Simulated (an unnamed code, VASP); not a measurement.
CoPtO2 in VASP and in the unnamed code

File INCAR:

```
PREC = Accurate
ENCUT = 520
EDIFF = 1E-6
ISMEAR = 0
SIGMA = 0.15
LREAL = F
LASPH = T
NELM = 60
ALGO = Fast
ISIF = 2
LWAVE = F
LCHARG = F
GGA = PE
NBANDS = 24
```

KPOINTS

```
Automatic mesh
0
Gamma
  18 18 18
```

POSCAR

```
CoPtO2
1.0
    1.3845731292      0.7993836689      5.9610846606
   -1.3845731292      0.7993836689      5.9610846606
    0.0000000000     -1.5987673378      5.9610846606
Co Pt O
1 1 2
Direct
    0.5000000000      0.5000000000      0.5000000000
    0.0000000000      0.0000000000      0.0000000000
    0.8876528272      0.8876528272      0.8876528272
    0.1123471728      0.1123471728      0.1123471728
```

Input for the unnamed code:

```yaml
crystal:
  lattice:
    - [1.3845731292, 0.7993836689, 5.9610846606]
    - [-1.3845731292, 0.7993836689, 5.9610846606]
    - [0.0, -1.5987673378, 5.9610846606]
  atoms:
    - { symbol: Co, position: [0.5, 0.5, 0.5] }
    - { symbol: Pt, position: [0.0, 0.0, 0.0] }
    - { symbol: O, position: [0.8876528272, 0.8876528272, 0.8876528272] }
    - { symbol: O, position: [0.1123471728, 0.1123471728, 0.1123471728] }
basis:
  ecutwfc: 420
kpoints:
  mp_grid: { grid: [18, 18, 18] }
hamiltonian:
  xc: pbe
scf:
  occupations: { method: gaussian, width: 0.15 }
output:
  forces: true
  stress: true
  eigenvalues: true
```

Change from the starting cell: strain -0.030 along x and y, +0.000 along z, atoms carried along.

Alike in both runs: task single point; functional PBE; k mesh 18 × 18 × 18; occupations gaussian, width 0.15 eV; no spin polarisation.

|  | VASP | unnamed code |
| --- | --- | --- |
| version | VASP 6.6.1 | unnamed code |
| potentials or method | VASP PAW PBE potentials, release 64 (Co, Pt, O) | scalar-relativistic, plane waves, PAW |
| plane-wave cutoff (eV) | 520 | 420 |
| valence electrons in the cell | 31 | 47 |

```tsv
	VASP	unnamed code	unnamed code less VASP
gap on the k mesh at the Fermi level (eV)	none	none	-
pressure (GPa)	15.7	15.6	-0.11
traceless stress, the component that is largest in VASP (GPa)	-5.98	-6.43	-0.457
rms of the force components (eV/Å)	0.227	0.219	-0.0078
```

Atom by atom the forces differ by 0.008 eV/Å (rms over components). A gap of «none» marks a metal or a gap that the smearing closes. VASP's potentials hold 31 valence electrons a cell and the unnamed code's 47, so a difference there can come from the potentials and not from the codes.

Spin-orbit coupling is off throughout.

Time and hardware:

- unnamed code: 44 s of wall time on 2 threads of an Intel Xeon at 2.5 GHz (Skylake/Cascade Lake), started by `dft run input.yaml --threads 2 --pin off --max-ram 5120MiB --backend cpu --events-out ev --progress --plain --runs-dir out`.

Each run was timed once on a host shared with other jobs, which can slow it. A run may also have computed things that aren't shown. The unnamed code was a development build.
